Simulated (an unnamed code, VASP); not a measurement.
# Two plane-wave programs on TiAl3

File INCAR:

```
ALGO = Normal ; EDIFF = 1E-6
ENCUT = 500 ; GGA = PS
GGA_COMPAT = F ; ISIF = 2
ISMEAR = 0 ; LASPH = T
LCHARG = F ; LREAL = F
LWAVE = F ; NBANDS = 18
NELM = 120 ; PREC = Accurate
SIGMA = 0.15
```

KPOINTS

```
k-points
0
Gamma
  18 10 10
```

The input POSCAR:

```
TiAl3
1.0
    2.7813912058      0.0000000000      0.0000000000
    0.0000000000      4.6710700323      0.0000000000
    0.0000000000      0.0000000000      4.8934030395
Ti Al
1 3
Direct
    0.0000000000      0.5000000000      0.1631682049
    0.5000000000      0.5000000000      0.6640465240
    0.5000000000      0.0000000000      0.3331101826
   -0.0254227733     -0.0151380043      0.8396740885
```

Input for the unnamed code:

```yaml
crystal:
  lattice:
    - [2.7813912058, 0.0, 0.0]
    - [0.0, 4.6710700323, 0.0]
    - [0.0, 0.0, 4.8934030395]
  atoms:
    - { symbol: Ti, position: [0.0, 0.5, 0.1631682049] }
    - { symbol: Al, position: [0.5, 0.5, 0.664046524] }
    - { symbol: Al, position: [0.5, 0.0, 0.3331101826] }
    - { symbol: Al, position: [-0.0254227733, -0.0151380043, 0.8396740885] }
basis:
  ecutwfc: 420
kpoints:
  mp_grid: { grid: [18, 10, 10] }
hamiltonian:
  xc: pbesol
scf:
  occupations: { method: gaussian, width: 0.15 }
output:
  forces: true
  stress: true
  eigenvalues: true
```

Alike in both runs: task single point; functional PBEsol; k mesh 18 × 10 × 10; occupations gaussian, width 0.15 eV; no spin polarisation.

```csv
,VASP,unnamed code
version,VASP 6.6.1,unnamed code
potentials or method,"VASP PAW PBE potentials, release 64 (Ti_sv, Al)","scalar-relativistic, plane waves, PAW"
plane-wave cutoff (eV),500,420
valence electrons in the cell,21,21
```

```csv
,VASP,unnamed code,unnamed code less VASP
gap on the k mesh at the Fermi level (eV),none,none,-
pressure (GPa),0.2,0.2,-0.06
"traceless stress, the component that is largest in VASP (GPa)",0.37,0.37,-0.001
rms of the force components (eV/Å),0.151,0.150,-0.0008
```

VASP's potentials were made for PBE, not for PBEsol. Atom by atom the forces differ by 0.001 eV/Å (rms over components). A gap of «none» marks a metal or a gap that the smearing closes.

Time and hardware:

|  | unnamed code | VASP |
| --- | --- | --- |
| wall time | 56 s | not given |
| run on | 1 thread | 1 core |
| processor | Intel Xeon Platinum 8488C (Sapphire Rapids) | AMD EPYC 9R45 (Zen 5) |
| launch command | `dft run input.yaml --threads 1 --pin off --max-ram 2560MiB --backend cpu --events-out ev --progress --plain --runs-dir out` | `mpirun -np 1 vasp_std > vasp.out` |

Each run was timed once on a shared host, so it is rough. A time includes anything else that the run computed. The unnamed code was a development build. These times show the scale of the cost.
